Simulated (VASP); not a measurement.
KBRu:

```
CELL_PARAMETERS angstrom
4.44242 0.00000 0.00000
0.00000 4.44242 0.00000
0.00000 0.00000 3.36737
ATOMIC_POSITIONS crystal
K 0.50000 0.50000 0.50000
B 0.00000 0.00000 0.50000
Ru 0.00000 0.00000 0.00000
```

The cell was generated, and may not be a known phase.

```yaml
Program: VASP 6.6.1
Task: relaxation of cell and atoms
Functional: PBE
Potentials_or_basis: VASP PAW PBE potentials, release 64 (K_sv, B, Ru_pv)
Cutoff: 600 eV
k_mesh: 4 × 4 × 6
Occupations: gaussian, width 0.1 eV
Spin: no spin polarisation
```

At the start: pressure 19.7 GPa; volume 22.15 Å³/atom.

Question: How do energy, volume and symmetry change on relaxing?

Answer: Over 8 steps the energy falls by 574.4 meV/atom and the volume is 23.71 Å³/atom (+7.0 %); space group P4/mmm (No. 123, to 0.1 Å) before and after.

Step by step:
| step | energy change (eV) | largest force (eV/Å) | pressure (GPa) | volume (Å³) |
| --- | --- | --- | --- | --- |
| 1 | 0.0000 | 0.0000 | 19.75 | 66.46 |
| 2 | -0.2518 | 0.0000 | -9.44 | 92.88 |
| 3 | -1.6741 | 0.0000 | -2.23 | 78.45 |
| 4 | -1.6823 | 0.0000 | -1.50 | 77.77 |
| 5 | -1.6831 | 0.0000 | -1.18 | 77.49 |
| 6 | -1.7020 | 0.0000 | -0.93 | 75.67 |
| 7 | -1.7222 | 0.0000 | -0.27 | 72.11 |
| 8 | -1.7231 | 0.0000 | -0.04 | 71.13 |

Final structure:
```
K B Ru
1.0
     4.25348    0.00000    0.00000
     0.00000    4.25348    0.00000
     0.00000    0.00000    3.93163
K B Ru
1 1 1
Direct
  0.50000 0.50000 0.50000
  0.00000 0.00000 0.50000
  0.00000 0.00000 0.00000
```

Caveat: a cell axis changed by over 15 % at a fixed basis, so the end point is rough.

The PBE cell relaxation behind this (3 atoms in its input) took 78 s of wall time on one MPI rank of Intel Xeon 8481C. Launch command: `mpirun -np 1 vasp_std > vasp.out`. The host was shared, so the time is rough.
